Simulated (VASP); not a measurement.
Set up this calculation in VASP 6.6.1, as the native input.

```yaml
Task: single point
Functional: r2SCAN
Potentials_or_basis: VASP PAW PBE potentials, release 64 (Al, As, Lu)
Cutoff: 520 eV
k_mesh: 4 × 4 × 4
Occupations: fermi-dirac, width 0.02 eV
Spin: no spin polarisation
Dipole_correction: no
Further_INCAR_settings: ALGO = Normal; EDIFF = 1e-06; NBANDS = 59
```

The system is Lu3AlAs4.

```xyz
8
Lattice="5.6208 0.0000 0.0000 0.0000 5.6208 0.0000 0.0000 0.0000 5.6208" Properties=species:S:1:pos:R:3 pbc="T T T"
Al    0.0000    0.0000    0.0000
As    2.8104    2.8104    2.8104
As    0.0000    0.0000    2.8104
As    0.0000    2.8104    0.0000
As    2.8104    0.0000    0.0000
Lu    2.8104    2.8104    0.0000
Lu    2.8104    0.0000    2.8104
Lu    0.0000    2.8104    2.8104
```

One way to write it, as run:

POSCAR

```
Lu3AlAs4
1.0
    5.6208382805      0.0000000000      0.0000000000
    0.0000000000      5.6208382805      0.0000000000
    0.0000000000      0.0000000000      5.6208382805
Al As Lu
1 4 3
Direct
    0.0000000000      0.0000000000      0.0000000000
    0.5000000000      0.5000000000      0.5000000000
    0.0000000000      0.0000000000      0.5000000000
    0.0000000000      0.5000000000      0.0000000000
    0.5000000000      0.0000000000      0.0000000000
    0.5000000000      0.5000000000      0.0000000000
    0.5000000000      0.0000000000      0.5000000000
    0.0000000000      0.5000000000      0.5000000000
```

INCAR.step1

```
SYSTEM = Lu3AlAs4
PREC = Accurate ; ENCUT = 520
ISMEAR = -1 ; SIGMA = 0.02
LREAL = .FALSE. ; LASPH = .TRUE.
NELM = 100 ; NBANDS = 59
GGA = PE ; ALGO = Normal
EDIFF = 1E-4 ; LWAVE = .TRUE.
LCHARG = .FALSE.
```

INCAR.step2

```
SYSTEM = Lu3AlAs4
PREC = Accurate ; ENCUT = 520
EDIFF = 1E-6 ; ISMEAR = -1
SIGMA = 0.02 ; LREAL = .FALSE.
LASPH = .TRUE. ; NELM = 100
ALGO = Normal ; ISIF = 2
LWAVE = .FALSE. ; LCHARG = .FALSE.
METAGGA = R2SCAN ; LMIXTAU = .TRUE.
NBANDS = 59 ; ISTART = 1
```

KPOINTS

```
regular mesh
0
G
  4 4 4
  0 0 0
```

Potentials or basis: VASP PAW PBE potentials, release 64 (Al, As, Lu).

Launch:

```sh
$ cat potpaw_PBE.64/Al/POTCAR potpaw_PBE.64/As/POTCAR potpaw_PBE.64/Lu/POTCAR > POTCAR
$ cp INCAR.step1 INCAR
$ mpirun -np 1 vasp_std > vasp.out
$ cp INCAR.step2 INCAR
$ mpirun -np 1 vasp_std > vasp.out
```

It gave:

| Item | Value |
| --- | --- |
| Pressure | 0.3 GPa |
| Band gap on the k mesh | zero (bands 49 and 50 overlap by 0.07 eV) |

Caveat: semilocal functionals underestimate gaps, and a narrow one can read as zero; the PAW data sets were made with another functional, which shifts forces and pressure a little; spin-orbit coupling is left out, which moves the levels of the heavy elements.

It took 11 min on 1 thread of AMD EPYC 7R43 64-Core Processor (Zen 3), with other jobs on the host, peak memory 0.3 GiB.
